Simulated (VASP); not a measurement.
Here is a VASP 6.6.1 calculation.

File INCAR:

```
PREC = Accurate
ENCUT = 500
EDIFF = 1E-6
ISMEAR = -1
SIGMA = 0.03
LREAL = False
LASPH = True
NELM = 120
ALGO = Normal
ISIF = 2
LWAVE = False
LCHARG = False
GGA = PS
NBANDS = 15
GGA_COMPAT = False
```

File KPOINTS:

```
regular mesh
0
Gamma
  7 7 7
```

The input POSCAR:

```
CaS
1.0
    0.0000000000      2.8430000000      2.8430000000
    2.8430000000      0.0000000000      2.8430000000
    2.8430000000      2.8430000000      0.0000000000
Ca S
1 1
Direct
    0.0000000000      0.0000000000      0.0000000000
    0.5000000000      0.5000000000      0.5000000000
```

Potentials or basis: VASP PAW PBE potentials, release 64 (Ca_sv, S).

Launch:

```bash
$ cat potpaw_PBE.64/Ca_sv/POTCAR potpaw_PBE.64/S/POTCAR > POTCAR
$ mpirun -np 1 vasp_std > vasp.out
```

Problem. Estimate the pressure.

Solution. -1.5 GPa.

Problem. Estimate the band gap on the k mesh.

Solution. 2.29 eV (least direct gap 3.09 eV).

Caveat: the PAW data sets were made with another functional, which shifts forces and pressure a little; an odd mesh through Γ misses points on the zone boundary, where band edges can lie.

The PBEsol single point behind this (2 atoms in its input) needed 10 s on one MPI rank of AMD EPYC 7R13 (Zen 3). The host was shared with other jobs.
